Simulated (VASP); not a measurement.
# As in VASP: single point with PBEsol

Aim: the single point of As with PBEsol.

Program: VASP 6.6.1. These are calculated values, not measurements. Logs are shortened: lines on timing, memory, paths and dates and some standing lists are left out, and cuts for length are marked.

## Step 1: The cell of the first run

The cell holds a sheet with vacuum, 2 atoms: a = 3.519 Å, b = 3.519 Å, c = 17.396 Å, α = 90.00°, β = 90.00°, γ = 120.00°.

## Step 2: Single point, PBEsol

File INCAR:

```
SYSTEM = As
ALGO = Normal
DIPOL = 0.5 0.5 0.500
EDIFF = 1E-6
ENCUT = 400
GGA = PS
GGA_COMPAT = .False.
IDIPOL = 3
ISIF = 2
ISMEAR = 0
LASPH = .True.
LCHARG = .False.
LDIPOL = .True.
LREAL = .False.
LWAVE = .False.
NBANDS = 12
NELM = 120
NELMDL = -8
PREC = Accurate
SIGMA = 0.03
```

File KPOINTS:

```
k-points
0
Gamma
  12 12 1
  0 0 0
```

File POSCAR:

```
As
1.0
    3.5185784140      0.0000000000      0.0000000000
   -1.7592892070      3.0471782917      0.0000000000
    0.0000000000      0.0000000000     17.3956058758
As
2
Direct
    0.3333333333      0.6666666667      0.4598862527
    0.6666666667      0.3333333333      0.5401137473
```

Potentials or basis: VASP PAW PBE potentials, release 64 (As).

On the command line:

```
$ cat potpaw_PBE.64/As/POTCAR > POTCAR
$ mpirun -np 1 vasp_std > vasp.out
```

OUTCAR:

```text
SYSTEM = As
   EDIFF = 1E-6
   ENCUT = 400
   GGA = PS
   ISIF = 2
   ISMEAR = 0
   LASPH = .True.
   LREAL = .False.
   NELM = 120
   NELMDL = -8
   PREC = Accurate

 ion  position               nearest neighbor table
   1  0.333  0.667  0.460-   2 2.46   2 2.46   2 2.46
   2  0.667  0.333  0.540-   1 2.46   1 2.46   1 2.46

  LATTYP: Found a hexagonal cell.
 ALAT       =     3.5185784140
 C/A-ratio  =     4.9439301414

  Lattice vectors:

 A1 = (   3.5185784140,   0.0000000000,   0.0000000000)
 A2 = (  -1.7592892070,   3.0471782917,   0.0000000000)
 A3 = (   0.0000000000,   0.0000000000,  17.3956058758)

Analysis of symmetry for initial positions (statically):
=====================================================================
 Subroutine PRICEL returns:
 Original cell was already a primitive cell.

 Routine SETGRP: Setting up the symmetry group for a
 hexagonal supercell.

 Subroutine GETGRP returns: Found 12 space group operations
 (whereof 12 operations were pure point group operations)
 out of a pool of 24 trial point group operations.

The static configuration has the point symmetry D_3d.

Analysis of symmetry for dynamics (positions and initial velocities):
=====================================================================
 Subroutine PRICEL returns:
 Original cell was already a primitive cell.

 Routine SETGRP: Setting up the symmetry group for a
 hexagonal supercell.

 Subroutine GETGRP returns: Found 12 space group operations
 (whereof 12 operations were pure point group operations)
 out of a pool of 24 trial point group operations.

The dynamic configuration has the point symmetry D_3d.

 Subroutine INISYM returns: Found 12 space group operations
 (whereof 12 operations are pure point group operations),
 and found     1 'primitive' translations

----------------------------------------------------------------------------------------

                                     Primitive cell

  volume of cell :     186.5111

  direct lattice vectors                    reciprocal lattice vectors
     3.518578414  0.000000000  0.000000000     0.284205688  0.164086231  0.000000000
    -1.759289207  3.047178292  0.000000000     0.000000000  0.328172461  0.000000000
     0.000000000  0.000000000 17.395605876     0.000000000  0.000000000  0.057485782

  length of vectors
     3.518578414  3.518578414 17.395605876     0.328172461  0.328172461  0.057485782

  position of ions in fractional coordinates (direct lattice)
     0.333333333  0.666666667  0.459886253
     0.666666667  0.333333333  0.540113747

  ion indices of the primitive-cell ions
   primitive index   ion index
                 1           1
                 2           2

----------------------------------------------------------------------------------------

 KPOINTS: k-points

Automatic generation of k-mesh.
 Grid dimensions read from file:
 generate k-points for:   12   12    1

 Generating k-lattice:

  Cartesian coordinates                     Fractional coordinates (reciprocal lattice)
     0.023683807  0.013673853  0.000000000     0.083333333 -0.000000000  0.000000000
     0.000000000  0.027347705  0.000000000     0.000000000  0.083333333  0.000000000
     0.000000000  0.000000000  0.057485782     0.000000000  0.000000000  1.000000000

  Length of vectors
     0.027347705  0.027347705  0.057485782

  Shift w.r.t. Gamma in fractional coordinates (k-lattice)
     0.000000000  0.000000000  0.000000000

 Subroutine IBZKPT returns following result:
 ===========================================

 Found     19 irreducible k-points:

 Following reciprocal coordinates:
            Coordinates               Weight
  0.000000  0.000000  0.000000      1.000000
  0.083333  0.000000  0.000000      6.000000
  0.166667  0.000000  0.000000      6.000000
  0.250000 -0.000000  0.000000      6.000000
  0.333333 -0.000000  0.000000      6.000000
  0.416667  0.000000  0.000000      6.000000
[... 11 lines left out ...]
  0.333333  0.250000  0.000000     12.000000
  0.333333  0.333333  0.000000      2.000000
   k-points           NKPTS =     19   k-points in BZ     NKDIM =     19   number of bands    NBANDS=     12
   number of dos      NEDOS =    301   number of ions     NIONS =      2
   total plane-waves  NPLWV =  69120
   dimension x,y,z NGX =    24 NGY =   24 NGZ =  120
   dimension x,y,z NGXF=    48 NGYF=   48 NGZF=  240
   ions per type =               2
   NGX,Y,Z   is equivalent  to a cutoff of  11.34, 11.34, 11.47 a.u.
   NGXF,Y,Z  is equivalent  to a cutoff of  22.68, 22.68, 22.94 a.u.
 SYSTEM =  As
   PREC   = accura    normal or accurate (medium, high low for compatibility)
   ISTART =      0    job   : 0-new  1-cont  2-samecut
   ICHARG =      2    charge: 1-file 2-atom 10-const
   ISPIN  =      1    spin polarized calculation?
   LNONCOLLINEAR =      F non collinear calculations
   LSORBIT =      F    spin-orbit coupling
   LASPH  =      T    aspherical Exc in radial PAW
   ENCUT  =  400.0 eV  29.40 Ry    5.42 a.u.   5.74  5.74 28.37*2*pi/ulx,y,z
   NELM   =    120;   NELMIN=  2; NELMDL= -8     # of ELM steps
   EDIFF  = 0.1E-05   stopping-criterion for ELM
   LREAL  =      F    real-space projection
   EDIFFG = 0.1E-04   stopping-criterion for IOM
   NSW    =      0    number of steps for IOM
   IBRION =     -1    ionic relax: 0-MD 1-quasi-New 2-CG
   NFREE  =      0    steps in history (QN), initial steepest desc. (CG)
   ISIF   =      2    stress and relaxation
   ISYM   =      2    0-nonsym 1-usesym 2-fastsym
   POTIM  = 0.5000    time-step for ionic-motion
   TEBEG  =    0.0;   TEEND  =   0.0 temperature during run
   PSTRESS=    0.0 pullay stress
   NELECT =      10.0000    total number of electrons
   NUPDOWN=      -1.0000    fix difference up-down
   EMIN   =  10.00;   EMAX   =-10.00  energy-range for DOS
   EFERMI =   0.00;   METHOD = LEGACY
   ISMEAR =     0;   SIGMA  =   0.03  broadening in eV -4-tet -1-fermi 0-gaus
   EFERMI_NEDOS =   21; number of points for ismear=-14 and -15
   IALGO  =     38    algorithm
   IMIX   =      4    mixing-type and parameters
     AMIX     =   0.40;   BMIX     =  1.00
     AMIX_MAG =   1.60;   BMIX_MAG =  1.00
  volume/ion in A,a.u.               =      93.26       629.32
  Fermi-wavevector in a.u.,A,eV,Ry     =   0.617315  1.166556  5.184873  0.381077
  Thomas-Fermi vector in A             =   1.675356
   LORBIT       =      0    0 simple, 1 ext, 2 COOP (PROOUT), +10 PAW based schemes
   GGA     = PS    functional components
   LHFCALC =     F    Hartree Fock is set to
   AEXX    =    0.0000 exact exchange contribution
   IVDW    =     0    specifies the selected vdW correction
   LEPSILON=     F    determine dielectric tensor
   LRPA    =     F    only Hartree local field effects (RPA)
 non-spin polarized calculation
 Gauss-broadening in eV      SIGMA  =   0.03
  energy-cutoff  :      400.00
  volume of cell :      186.51
 maximum number of plane-waves:      3416
 NGX is ok and might be reduce to    24

 dipolmoment           0.000000      0.000000      0.000000 electrons x Angstroem

 number of electron      10.0000002 magnetization

 dipolmoment           0.000000      0.000000     -0.000000 electrons x Angstroem

 Free energy of the ion-electron system (eV)
  ---------------------------------------------------
  ext. energy  EPLUGINS =         0.00000000
  ---------------------------------------------------
  free energy    TOTEN  =       -10.00747503 eV

  energy without entropy =      -10.00747503  energy(sigma->0) =      -10.00747503

 E-fermi :  -2.8369     XC(G=0):  -3.0481

 val. band max:       -2.9832222679   @ k =   0.0000   0.0000   0.0000
 cond. band min:      -1.5739175305   @ k =   0.3333  -0.0000   0.0000
 fundamental gap:      1.4093047374
 Fermi energy:        -2.8369440082

 k-point     1 :       0.0000    0.0000    0.0000
  band No.  band energies     occupation
      1     -17.0415      2.00000
      2     -10.4419      2.00000
      3      -3.8782      2.00000
      4      -2.9832      2.00000
      5      -2.9832      2.00000
      6      -0.8349      0.00000
      7       0.5688      0.00000
      8       0.5688      0.00000
      9       1.8153      0.00000
     10       1.9853      0.00000
     11       3.0751      0.00000
     12       3.8079      0.00000

 k-point     2 :       0.0833    0.0000    0.0000
  band No.  band energies     occupation
      1     -16.9425      2.00000
      2     -10.4115      2.00000
      3      -3.9536      2.00000
      4      -3.8220      2.00000
      5      -3.2149      2.00000
      6      -0.2552      0.00000
      7       0.4932      0.00000
      8       0.8019      0.00000
      9       1.9688      0.00000
     10       2.1002      0.00000
     11       3.1793      0.00000
     12       3.9261      0.00000

 k-point     3 :       0.1667    0.0000    0.0000
  band No.  band energies     occupation
      1     -16.6479      2.00000
      2     -10.3681      2.00000
      3      -5.4207      2.00000
      4      -3.7210      2.00000
      5      -3.6884      2.00000
      6      -0.7612      0.00000
      7       1.2437      0.00000
      8       1.2539      0.00000
      9       2.3065      0.00000
     10       2.4930      0.00000
     11       3.4716      0.00000
     12       4.2336      0.00000
[... 211 lines left out ...]
 k-point    18 :       0.3333    0.2500    0.0000
  band No.  band energies     occupation
      1     -13.8761      2.00000
      2     -12.5632      2.00000
      3      -7.5552      2.00000
      4      -5.7515      2.00000
      5      -4.7701      2.00000
      6      -1.0391      0.00000
      7       0.9903      0.00000
      8       1.7071      0.00000
      9       4.7387      0.00000
     10       5.3216      0.00000
     11       5.6852      0.00000
     12       6.1877      0.00000

 k-point    19 :       0.3333    0.3333    0.0000
  band No.  band energies     occupation
      1     -13.1978      2.00000
      2     -13.1978      2.00000
      3      -7.8170      2.00000
      4      -5.2327      2.00000
      5      -5.2327      2.00000
      6      -1.3179      0.00000
      7       1.5240      0.00000
      8       1.5240      0.00000
      9       5.0046      0.00000
     10       6.1141      0.00000
     11       6.1141      0.00000
     12       6.8000      0.00000

------------------------ aborting loop because EDIFF is reached ----------------------------------------

 vacuum level on the upper side and lower side of the slab       (xc-potential included)        -0.156        -0.156

  FORCE on cell =-STRESS in cart. coord.  units (eV):
  Direction    XX          YY          ZZ          XY          YZ          ZX
  --------------------------------------------------------------------------------------
  -------------------------------------------------------------------------------------
  Total        0.4523603      0.4523603      0.1804692      0.0000000     -0.0000000      0.0000000
  in kB        3.8858891      3.8858891      1.5502756      0.0000000     -0.0000000      0.0000000
  external PRESSURE =       3.1073512 kB  Pullay stress =       0.0000000 kB

 VOLUME and BASIS-vectors are now :
 -----------------------------------------------------------------------------
  energy-cutoff  :      400.00
  volume of cell :      186.51
      direct lattice vectors                 reciprocal lattice vectors
     3.518578414  0.000000000  0.000000000     0.284205688  0.164086231  0.000000000
    -1.759289207  3.047178292  0.000000000     0.000000000  0.328172461  0.000000000
     0.000000000  0.000000000 17.395605876     0.000000000  0.000000000  0.057485782

 POSITION                                       TOTAL-FORCE (eV/Angst)
 -----------------------------------------------------------------------------------
     -0.00000      2.03145      8.00000         0.000000      0.000000     -0.134963
      1.75929      1.01573      9.39561        -0.000000     -0.000000      0.134963
 -----------------------------------------------------------------------------------
    total drift:                               -0.000000     -0.000000      0.000000

  FREE ENERGIE OF THE ION-ELECTRON SYSTEM (eV)
  ---------------------------------------------------
  free  energy   TOTEN  =       -10.0074750308 eV

  energy  without entropy=      -10.0074750308  energy(sigma->0) =      -10.00747503

 vacuum level on the upper side and lower side of the slab         2.169         2.169
```

Run time: 31 s. Hardware: 1 thread of Intel Xeon 8481C, shared host; peak memory 0.23 GiB.

What came out:

```yaml
Free_energy: -10.0075 eV
Largest_force: 0.135 eV/Å
Band_gap_on_the_k_mesh: 1.41 eV (least direct gap 2.15 eV)
```

Forces on the atoms (eV/Å):
```
As   0.000  0.000 -0.135
As   0.000  0.000  0.135
```

Caveat: the PAW data sets were made with another functional, which shifts forces and pressure a little.
